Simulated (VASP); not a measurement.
# Sr (P6/mmm) in VASP: a series of runs, part 2 of 2

VASP 6.6.1. Earlier steps stand in the parts before.

## 4. Relaxation of shape and atoms at fixed volume, PBE

This run uses another cell than the first one, of 37.40 Å³/atom.

INCAR reads:

```
SYSTEM = Sr
ALGO = Normal ; EDIFF = 1E-7
EDIFFG = -0.005 ; ENCUT = 500
GGA = PE ; GGA_COMPAT = .FALSE.
IBRION = 2 ; ISIF = 4
ISMEAR = -1 ; LASPH = .TRUE.
LCHARG = .FALSE. ; LREAL = .FALSE.
LWAVE = .FALSE. ; NELM = 120
NELMIN = 4 ; NSW = 50
PREC = Accurate ; SIGMA = 0.05
```

KPOINTS reads:

```
k-points
0
G
  11 11 10
  0 0 0
```

POSCAR reads:

```
Sr
1.0
    3.5883494845      0.0000000000      0.0000000000
   -1.7941747422      3.1076018112      0.0000000000
    0.0000000000      0.0000000000      3.3542429518
Sr
1
Direct
    0.0000000000      0.0000000000      0.0000000000
```

Potentials or basis: VASP PAW PBE potentials, release 64 (Sr_sv).

The run is started by

```
$ cat potpaw_PBE.64/Sr_sv/POTCAR > POTCAR
$ mpirun -np 1 vasp_std > vasp.out
```

OUTCAR:

```text
SYSTEM = Sr
   EDIFF = 1E-7
   EDIFFG = -0.005
   ENCUT = 500
   GGA = PE
   IBRION = 2
   ISIF = 4
   ISMEAR = -1
   LASPH = .TRUE.
   LREAL = .FALSE.
   NELM = 120
   NELMIN = 4
   NSW = 50
   PREC = Accurate

 ion  position               nearest neighbor table
   1  0.000  0.000  0.000-

  LATTYP: Found a hexagonal cell.
 ALAT       =     3.5883494845
 C/A-ratio  =     0.9347592720

  Lattice vectors:

 A1 = (   3.5883494845,   0.0000000000,   0.0000000000)
 A2 = (  -1.7941747422,   3.1076018112,   0.0000000000)
 A3 = (   0.0000000000,   0.0000000000,   3.3542429518)

Analysis of symmetry for initial positions (statically):
=====================================================================
 Subroutine PRICEL returns:
 Original cell was already a primitive cell.

[... 246 lines left out ...]
  energy without entropy =       -1.12629173  energy(sigma->0) =       -1.12829641

 E-fermi :   3.0354     XC(G=0):  -8.6190

 val. band max:        3.0170543294   @ k =   0.3636   0.2727   0.3000
 cond. band min:       3.0585531503   @ k =   0.3636   0.2727   0.0000
 fundamental gap:      0.0414988209
 Fermi energy:         3.0353998147

 k-point     1 :       0.0000    0.0000    0.0000
  band No.  band energies     occupation
      1     -33.1871      2.00000
      2     -14.8601      2.00000
      3     -14.8601      2.00000
      4     -14.7271      2.00000
      5      -0.9303      2.00000
      6       3.6361      0.00001
      7       5.7077      0.00000
      8       5.7077      0.00000
      9      10.0163      0.00000
[... 265 lines left out ...]
 k-point    24 :       0.1818    0.0909    0.1000
  band No.  band energies     occupation
      1     -33.1385      2.00000
      2     -15.2052      2.00000
      3     -14.9456      2.00000
      4     -14.7931      2.00000
      5       0.4592      2.00000
      6       4.1846      0.00000
      7       4.4429      0.00000
      8       6.9806      0.00000
      9       7.9318      0.00000

 [... further k-points ...]
[... 5 lines left out ...]
  --------------------------------------------------------------------------------------
  -------------------------------------------------------------------------------------
  Total        1.6434112      1.6434112      1.6424370      0.0000000      0.0000000      0.0000000
  in kB       70.3950648     70.3950648     70.3533347      0.0000000      0.0000000      0.0000000
  external PRESSURE =      70.3811548 kB  Pullay stress =       0.0000000 kB
[... 16 lines left out ...]
  FREE ENERGIE OF THE ION-ELECTRON SYSTEM (eV)
  ---------------------------------------------------
  free  energy   TOTEN  =        -1.1303010918 eV

  energy  without entropy=       -1.1262917314  energy(sigma->0) =       -1.12829641

 reached required accuracy - stopping structural energy minimisation
```

OSZICAR:

```text
N       E                     dE             d eps       ncg     rms          rms(c)
DAV:   1     0.338782349808E+02    0.33878E+02   -0.52009E+03  1728   0.988E+02
DAV:   2     0.195587193496E-01   -0.33859E+02   -0.33504E+02  2066   0.163E+02
DAV:   3    -0.111407102037E+01   -0.11336E+01   -0.11260E+01  2441   0.249E+01
[... 22 lines left out ...]
DAV:   2    -0.113053807832E+01    0.62907E-03   -0.80103E-04  1983   0.195E-01    0.722E-02
DAV:   3    -0.113029955847E+01    0.23852E-03   -0.67762E-04  1886   0.173E-01    0.439E-02
DAV:   4    -0.113030099564E+01   -0.14372E-05   -0.45200E-06  2150   0.197E-02    0.119E-02
DAV:   5    -0.113030110138E+01   -0.10574E-06   -0.93071E-07  2026   0.719E-03    0.178E-03
DAV:   6    -0.113030109182E+01    0.95559E-08   -0.15823E-08  1186   0.848E-04
   3 F= -.11303011E+01 E0= -.11282964E+01  d E =-.358765E-02
```

Wall time 36 s (1 thread of Intel Xeon 8481C, shared host); peak memory 0.17 GiB.

Results:

```
Free energy               : -1.1303 eV
Energy gained by relaxing : 3.6 meV/atom
Ionic steps               : 3
Pressure after relaxing   : 7.0 GPa
Band gap on the k mesh    : zero (bands 5 and 6 overlap by 0.44 eV)
```

Step by step:
```tsv
step	energy change (eV)	largest force (eV/Å)	pressure (GPa)	volume (Å³)
1	0.0000	0.0000	7.07	37.40
2	-0.0034	0.0000	7.03	37.40
3	-0.0036	0.0000	7.04	37.40
```

Final structure:
```
Sr
1.0
     3.61321    0.00000    0.00000
    -1.80660    3.12913    0.00000
     0.00000    0.00000    3.30825
Sr
1
Direct
  0.00000 0.00000 0.00000
```

## 5. Single point, PBE

This run uses another cell than the first one, of 46.20 Å³/atom.

INCAR reads:

```
PREC = Accurate
ENCUT = 500
EDIFF = 1E-6
ISMEAR = -1
SIGMA = 0.05
LREAL = F
LASPH = T
NELM = 120
ALGO = Normal
ISIF = 2
LWAVE = F
LCHARG = T
GGA = PE
LELF = T
LVHAR = T
NBANDS = 11
GGA_COMPAT = F
```

KPOINTS reads:

```
Automatic mesh
0
Gamma
  11 11 10
```

POSCAR reads:

```
Sr
1.0
    3.8632180241      0.0000000000      0.0000000000
   -1.9316090120      3.3456449493      0.0000000000
    0.0000000000      0.0000000000      3.5748343337
Sr
1
Direct
    0.0000000000      0.0000000000      0.0000000000
```

Potentials or basis: VASP PAW PBE potentials, release 64 (Sr_sv).

The run is started by

```
$ cat potpaw_PBE.64/Sr_sv/POTCAR > POTCAR
$ mpirun -np 1 vasp_std > vasp.out
```

OUTCAR:

```text
PREC = Accurate
   ENCUT = 500
   EDIFF = 1E-6
   ISMEAR = -1
   LREAL = F
   LASPH = T
   NELM = 120
   ISIF = 2
   GGA = PE

 ion  position               nearest neighbor table
   1  0.000  0.000  0.000-

  LATTYP: Found a hexagonal cell.
 ALAT       =     3.8632180241
 C/A-ratio  =     0.9253514328

  Lattice vectors:

 A1 = (   3.8632180241,   0.0000000000,   0.0000000000)
 A2 = (  -1.9316090120,   3.3456449493,   0.0000000000)
 A3 = (   0.0000000000,   0.0000000000,   3.5748343337)

Analysis of symmetry for initial positions (statically):
=====================================================================
 Subroutine PRICEL returns:
 Original cell was already a primitive cell.

 Routine SETGRP: Setting up the symmetry group for a
 hexagonal supercell.

 Subroutine GETGRP returns: Found 24 space group operations
 (whereof 24 operations were pure point group operations)
 out of a pool of 24 trial point group operations.

The static configuration has the point symmetry D_6h.

Analysis of symmetry for dynamics (positions and initial velocities):
=====================================================================
 Subroutine PRICEL returns:
 Original cell was already a primitive cell.

 Routine SETGRP: Setting up the symmetry group for a
 hexagonal supercell.

 Subroutine GETGRP returns: Found 24 space group operations
 (whereof 24 operations were pure point group operations)
 out of a pool of 24 trial point group operations.

The dynamic configuration has the point symmetry D_6h.

 Subroutine INISYM returns: Found 24 space group operations
 (whereof 24 operations are pure point group operations),
 and found     1 'primitive' translations

----------------------------------------------------------------------------------------

                                     Primitive cell

  volume of cell :      46.2046

  direct lattice vectors                    reciprocal lattice vectors
     3.863218024  0.000000000  0.000000000     0.258851557  0.149448016  0.000000000
    -1.931609012  3.345644949  0.000000000     0.000000000  0.298896032  0.000000000
     0.000000000  0.000000000  3.574834334     0.000000000  0.000000000  0.279733243

  length of vectors
     3.863218024  3.863218024  3.574834334     0.298896032  0.298896032  0.279733243

  position of ions in fractional coordinates (direct lattice)
     0.000000000  0.000000000  0.000000000

  ion indices of the primitive-cell ions
   primitive index   ion index
                 1           1

----------------------------------------------------------------------------------------

 KPOINTS: Automatic mesh

Automatic generation of k-mesh.
 Grid dimensions read from file:
 generate k-points for:   11   11   10

 Generating k-lattice:

  Cartesian coordinates                     Fractional coordinates (reciprocal lattice)
     0.023531960  0.013586183  0.000000000     0.090909091  0.000000000  0.000000000
     0.000000000  0.027172367  0.000000000     0.000000000  0.090909091  0.000000000
     0.000000000  0.000000000  0.027973324     0.000000000  0.000000000  0.100000000

  Length of vectors
     0.027172367  0.027172367  0.027973324

  Shift w.r.t. Gamma in fractional coordinates (k-lattice)
     0.000000000  0.000000000  0.000000000

 Subroutine IBZKPT returns following result:
 ===========================================

 Found     96 irreducible k-points:

 Following reciprocal coordinates:
            Coordinates               Weight
  0.000000  0.000000  0.000000      1.000000
  0.090909 -0.000000  0.000000      6.000000
  0.181818 -0.000000  0.000000      6.000000
  0.272727  0.000000  0.000000      6.000000
  0.363636  0.000000  0.000000      6.000000
  0.454545 -0.000000  0.000000      6.000000
[... 16 lines left out ...]
  0.090909  0.090909  0.100000     12.000000
  0.181818  0.090909  0.100000     24.000000
 [... further k-points ...]
   k-points           NKPTS =     96   k-points in BZ     NKDIM =     96   number of bands    NBANDS=     11
   number of dos      NEDOS =    301   number of ions     NIONS =      1
   total plane-waves  NPLWV =  21952
   dimension x,y,z NGX =    28 NGY =   28 NGZ =   28
   dimension x,y,z NGXF=    56 NGYF=   56 NGZF=   56
   ions per type =               1
   NGX,Y,Z   is equivalent  to a cutoff of  12.05, 12.05, 13.02 a.u.
   NGXF,Y,Z  is equivalent  to a cutoff of  24.10, 24.10, 26.04 a.u.
 SYSTEM =  unknown system
   PREC   = accura    normal or accurate (medium, high low for compatibility)
   ISTART =      0    job   : 0-new  1-cont  2-samecut
   ICHARG =      2    charge: 1-file 2-atom 10-const
   ISPIN  =      1    spin polarized calculation?
   LNONCOLLINEAR =      F non collinear calculations
   LSORBIT =      F    spin-orbit coupling
   LASPH  =      T    aspherical Exc in radial PAW
   ENCUT  =  500.0 eV  36.75 Ry    6.06 a.u.   7.04  7.04  6.52*2*pi/ulx,y,z
   NELM   =    120;   NELMIN=  2; NELMDL= -5     # of ELM steps
   EDIFF  = 0.1E-05   stopping-criterion for ELM
   LREAL  =      F    real-space projection
   EDIFFG = 0.1E-04   stopping-criterion for IOM
   NSW    =      0    number of steps for IOM
   IBRION =     -1    ionic relax: 0-MD 1-quasi-New 2-CG
   NFREE  =      0    steps in history (QN), initial steepest desc. (CG)
   ISIF   =      2    stress and relaxation
   ISYM   =      2    0-nonsym 1-usesym 2-fastsym
   POTIM  = 0.5000    time-step for ionic-motion
   TEBEG  =    0.0;   TEEND  =   0.0 temperature during run
   PSTRESS=    0.0 pullay stress
   NELECT =      10.0000    total number of electrons
   NUPDOWN=      -1.0000    fix difference up-down
   EMIN   =  10.00;   EMAX   =-10.00  energy-range for DOS
   EFERMI =   0.00;   METHOD = LEGACY
   ISMEAR =    -1;   SIGMA  =   0.05  broadening in eV -4-tet -1-fermi 0-gaus
   EFERMI_NEDOS =   21; number of points for ismear=-14 and -15
   IALGO  =     38    algorithm
   IMIX   =      4    mixing-type and parameters
     AMIX     =   0.40;   BMIX     =  1.00
     AMIX_MAG =   1.60;   BMIX_MAG =  1.00
  volume/ion in A,a.u.               =      46.20       311.80
  Fermi-wavevector in a.u.,A,eV,Ry     =   0.982909  1.857428 13.144717  0.966109
  Thomas-Fermi vector in A             =   2.114027
   LORBIT       =      0    0 simple, 1 ext, 2 COOP (PROOUT), +10 PAW based schemes
   GGA     = PE    functional components
   LHFCALC =     F    Hartree Fock is set to
   AEXX    =    0.0000 exact exchange contribution
   IVDW    =     0    specifies the selected vdW correction
   LEPSILON=     F    determine dielectric tensor
   LRPA    =     F    only Hartree local field effects (RPA)
 non-spin polarized calculation
  energy-cutoff  :      500.00
  volume of cell :       46.20
 maximum number of plane-waves:      1186
   NGX = 15   NGY = 15   NGZ = 13

 number of electron      10.0000000 magnetization

 Free energy of the ion-electron system (eV)
  ---------------------------------------------------
  ext. energy  EPLUGINS =         0.00000000
  ---------------------------------------------------
  free energy    TOTEN  =        -1.36602253 eV

  energy without entropy =       -1.35965938  energy(sigma->0) =       -1.36284095

 E-fermi :   2.1221     XC(G=0):  -7.8896

 val. band max:        2.1027264067   @ k =   0.3636   0.2727   0.5000
 cond. band min:       2.1236300584   @ k =   0.0000   0.0000   0.5000
 fundamental gap:      0.0209036517
 Fermi energy:         2.1220983385

 k-point     1 :       0.0000    0.0000    0.0000
  band No.  band energies     occupation
      1     -34.3152      2.00000
      2     -16.1336      2.00000
      3     -16.1336      2.00000
      4     -16.0652      2.00000
      5      -1.6174      2.00000
      6       2.8775      0.00000
      7       4.6417      0.00000
      8       4.6417      0.00000
      9       8.0265      0.00000
     10       8.0265      0.00000
     11       9.9394      0.00000
[... 309 lines left out ...]
 k-point    24 :       0.1818    0.0909    0.1000
  band No.  band energies     occupation
      1     -34.2943      2.00000
      2     -16.3171      2.00000
      3     -16.1804      2.00000
      4     -16.0979      2.00000
      5      -0.4689      2.00000
      6       3.3220      0.00000
      7       3.4748      0.00000
      8       5.6344      0.00000
      9       6.3566      0.00000
     10       7.3536      0.00000
     11      10.7976      0.00000

 [... further k-points ...]

------------------------ aborting loop because EDIFF is reached ----------------------------------------

  FORCE on cell =-STRESS in cart. coord.  units (eV):
  Direction    XX          YY          ZZ          XY          YZ          ZX
  --------------------------------------------------------------------------------------
  -------------------------------------------------------------------------------------
  Total        0.6471838      0.6471838      0.6460584      0.0000000      0.0000000      0.0000000
  in kB       22.4415698     22.4415698     22.4025468      0.0000000      0.0000000      0.0000000
  external PRESSURE =      22.4285621 kB  Pullay stress =       0.0000000 kB

 VOLUME and BASIS-vectors are now :
 -----------------------------------------------------------------------------
  energy-cutoff  :      500.00
  volume of cell :       46.20
      direct lattice vectors                 reciprocal lattice vectors
     3.863218024  0.000000000  0.000000000     0.258851557  0.149448016  0.000000000
    -1.931609012  3.345644949  0.000000000     0.000000000  0.298896032  0.000000000
     0.000000000  0.000000000  3.574834334     0.000000000  0.000000000  0.279733243

 POSITION                                       TOTAL-FORCE (eV/Angst)
 -----------------------------------------------------------------------------------
      0.00000      0.00000      0.00000        -0.000000      0.000000      0.000000
 -----------------------------------------------------------------------------------
    total drift:                               -0.000000     -0.000000     -0.000000

  FREE ENERGIE OF THE ION-ELECTRON SYSTEM (eV)
  ---------------------------------------------------
  free  energy   TOTEN  =        -1.3660225273 eV

  energy  without entropy=       -1.3596593794  energy(sigma->0) =       -1.36284095
```

OSZICAR:

```text
N       E                     dE             d eps       ncg     rms          rms(c)
DAV:   1     0.355509741178E+02    0.35551E+02   -0.49216E+03  2120   0.788E+02
DAV:   2     0.153175689811E+00   -0.35398E+02   -0.34738E+02  2424   0.152E+02
DAV:   3    -0.131546518618E+01   -0.14686E+01   -0.14571E+01  3086   0.234E+01
DAV:   4    -0.137193028867E+01   -0.56465E-01   -0.56394E-01  2704   0.417E+00
DAV:   5    -0.137368926935E+01   -0.17590E-02   -0.17589E-02  3080   0.548E-01    0.125E+01
DAV:   6    -0.136865877815E+01    0.50305E-02   -0.82919E-03  2749   0.881E-01    0.718E+00
DAV:   7    -0.136579029973E+01    0.28685E-02   -0.17919E-02  2641   0.120E+00    0.249E-01
DAV:   8    -0.136597786667E+01   -0.18757E-03   -0.96105E-04  3090   0.200E-01    0.773E-02
DAV:   9    -0.136601634670E+01   -0.38480E-04   -0.33303E-05  2621   0.442E-02    0.251E-02
DAV:  10    -0.136602243505E+01   -0.60883E-05   -0.61277E-06  2520   0.184E-02    0.374E-03
DAV:  11    -0.136602252734E+01   -0.92291E-07   -0.46048E-07  1857   0.454E-03
   1 F= -.13660225E+01 E0= -.13628410E+01  d E =-.636315E-02
```

stdout:

```text
POSCAR found type information on POSCAR Sr
 POSCAR found :  1 types and       1 ions
 scaLAPACK will be used
 LDA part: xc-table for (Slater+PW92), standard interpolation
 POSCAR, INCAR and KPOINTS ok, starting setup
 FFT: planning ... GRIDC
 FFT: planning ... GRID_SOFT
 FFT: planning ... GRID
 WAVECAR not read
 entering main loop
```

Wall time 47 s (1 thread of Intel Xeon (Emerald Rapids), shared host); peak memory 0.18 GiB.

Results:

```yaml
Free_energy: -1.3660 eV
Pressure: 2.2 GPa
Band_gap_on_the_k_mesh: zero (bands 5 and 6 overlap by 0.42 eV)
```

Levels at points of the mesh, in eV from the Fermi level:
| k point | band 3 | band 4 | band 5 | band 6 | band 7 | band 8 |
| --- | --- | --- | --- | --- | --- | --- |
| (0.00, 0.00, 0.00) | -18.26 | -18.19 | -3.74 | 0.76 | 2.52 | 2.52 |
| (0.00, 0.00, 0.50) | -18.21 | -18.21 | -1.24 | 0.00 | 3.16 | 3.16 |

## 6. Summary

```csv
task,cell,gap on the mesh (eV),pressure (GPa)
relaxation of shape and atoms at fixed volume,"relaxed from a = 3.442, b = 3.442, c = 3.217 Å, angles 90.0, 90.0, 120.0°, 1 atom",none,11.6
relaxation of cell and atoms,"relaxed from a = 4.127, b = 4.127, c = 3.880 Å, angles 90.0, 90.0, 120.0°, 1 atom",none,0.0
relaxation of shape and atoms at fixed volume,"relaxed from a = 3.588, b = 3.588, c = 3.354 Å, angles 90.0, 90.0, 120.0°, 1 atom",none,7.0
single point,"a = 3.863, b = 3.863, c = 3.575 Å, angles 90.0, 90.0, 120.0°, 1 atom",none,2.2
```

Alike in all rows: level PBE; potentials or basis VASP PAW PBE potentials, release 64 (Sr_sv); no spin polarisation; k mesh 11 × 11 × 10; cutoff (eV) 500; smearing fermi-dirac 0.05 eV.

Absolute energies hang on the potentials; compare differences alone.

The gap in the log of VASP goes by the Fermi energy; the results here count the filled bands.